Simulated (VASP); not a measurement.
Write the native input for VASP 6.6.1 that does the following.

```yaml
Task: single point
Functional: PBE
Potentials_or_basis: VASP PAW PBE potentials, release 64 (Al, H)
Cutoff: 500 eV
k_mesh: 7 × 7 × 4
Occupations: gaussian, width 0.2 eV
Spin: no spin polarisation
Dipole_correction: no
Further_INCAR_settings: ALGO = Normal; EDIFF = 1e-06; NBANDS = 10
```

The structure of Al2H lies in POSCAR:

```
Al2H
1.0
    2.5331124986     -1.4688646310      0.1541564101
    2.5331124986      1.4688646310      0.1541564101
   -0.3724564165      0.0000000000      4.9112850744
Al H
2 1
Direct
    0.6929638905      0.6929638905      0.5202650227
    0.0291283161      0.0291283161     -0.0170398647
    0.3679078034      0.3679078034      0.1467748320
```

One way to write it, as run:

INCAR

```
SYSTEM = Al2H
PREC = Accurate
ENCUT = 500
EDIFF = 1E-6
ISMEAR = 0
SIGMA = 0.2
LREAL = .False.
LASPH = .True.
NELM = 120
ALGO = Normal
ISIF = 2
LWAVE = .False.
LCHARG = .False.
GGA = PE
NBANDS = 10
GGA_COMPAT = .False.
```

KPOINTS

```
regular mesh
0
Gamma
  7 7 4
  0 0 0
```

Potentials or basis: VASP PAW PBE potentials, release 64 (Al, H).

Run with:

```sh
$ cat potpaw_PBE.64/Al/POTCAR potpaw_PBE.64/H/POTCAR > POTCAR
$ mpirun -np 1 vasp_std > vasp.out
```

Results of the run:

```
Pressure      : 0.0 GPa
Largest force : 0.039 eV/Å
```

Wall time 35 s on 1 thread of Intel Xeon 8259CL (shared host), peak memory 0.16 GiB.
